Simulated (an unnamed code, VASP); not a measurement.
## Two plane-wave programs on FeO

The input INCAR:

```
PREC     = Accurate       # precision mode
ENCUT    = 700            # plane-wave cutoff, eV
EDIFF    = 1E-6           # SCF threshold, eV
ISMEAR   = -1             # smearing method
SIGMA    = 0.05           # smearing width, eV
LREAL    = F              # projectors in reciprocal space
LASPH    = T              # aspherical terms in the spheres
NELM     = 200            # most SCF steps
ALGO     = Normal         # electronic algorithm
ISIF     = 2              # what is computed and relaxed
LWAVE    = F              # write WAVECAR
LCHARG   = F              # write CHGCAR
ISPIN    = 2              # spin polarisation
MAGMOM   = 3 0            # initial moments
LORBIT   = 11             # projections on sites
LMAXMIX  = 4              # l up to which the mixer works
GGA      = RE             # functional
NBANDS   = 22             # bands
GGA_COMPAT= F
```

The input KPOINTS:

```
regular mesh
0
Gamma
  11 11 11
```

POSCAR

```
FeO
1.0
    0.0000000000      2.1409337923      2.1409337923
    2.1409337923      0.0000000000      2.1409337923
    2.1409337923      2.1409337923      0.0000000000
Fe O
1 1
Direct
    0.0000000000      0.0000000000      0.0000000000
    0.5000000000      0.5000000000      0.5000000000
```

The input input.yaml:

```yaml
crystal:
  lattice:
    - [0.0, 2.1409337923, 2.1409337923]
    - [2.1409337923, 0.0, 2.1409337923]
    - [2.1409337923, 2.1409337923, 0.0]
  atoms:
    - { symbol: Fe, position: [0.0, 0.0, 0.0], spin: 3.0 }
    - { symbol: O, position: [0.5, 0.5, 0.5] }
hamiltonian:
  xc: revpbe
  pseudopotentials: { kind: paw }
magnetization:
  spin_polarized: true
kpoints:
  mp_grid: { grid: [11, 11, 11] }
scf:
  occupations: { method: fermi_dirac, width: 0.05 }
output:
  forces: true
  stress: true
  eigenvalues: true
  write_density: true
  write_potential: true
  elf: true
  volumetric_format: npy
```

Alike in both runs: task single point; functional revPBE; k mesh 11 × 11 × 11; occupations fermi-dirac, width 0.05 eV; collinear spin.

|  | VASP | unnamed code |
| --- | --- | --- |
| version | VASP 6.6.1 | unnamed code |
| potentials or method | VASP PAW PBE potentials, release 64 (Fe_sv, O) | unnamed-code PAW |
| plane-wave cutoff (eV) | 700 | 420 |
| valence electrons in the cell | 22 | 22 |

|  | VASP | unnamed code | unnamed code less VASP |
| --- | --- | --- | --- |
| gap on the k mesh at the Fermi level (eV) | none | none | - |
| pressure (GPa) | 6.7 | 7.8 | +1.17 |
| net moment per atom (μB) | 2.00 | 2.00 | 0.000 |
| size of the moment on the site where the two differ most (μB) | 3.48 | 3.45 | -0.037 |

VASP's potentials were made for PBE, not for revPBE. Site moments also hang on the region over which each program counts them. A gap of «none» marks a metal or a gap that the smearing closes. The functional is the same, so the differences come from potentials, cutoffs and numerics.

Time and hardware:

- unnamed code: 2.1 s of wall time on 2 threads of an Arm Neoverse V2, started by `dft run input.yaml --threads 2 --pin off --max-ram 5120MiB --backend cpu --events-out ev --progress --plain --runs-dir out`.

Each time is that of a single run on a shared host, so it is rough. A run may also have computed things that aren't shown. The unnamed code was a development build. These times show the scale of the cost.
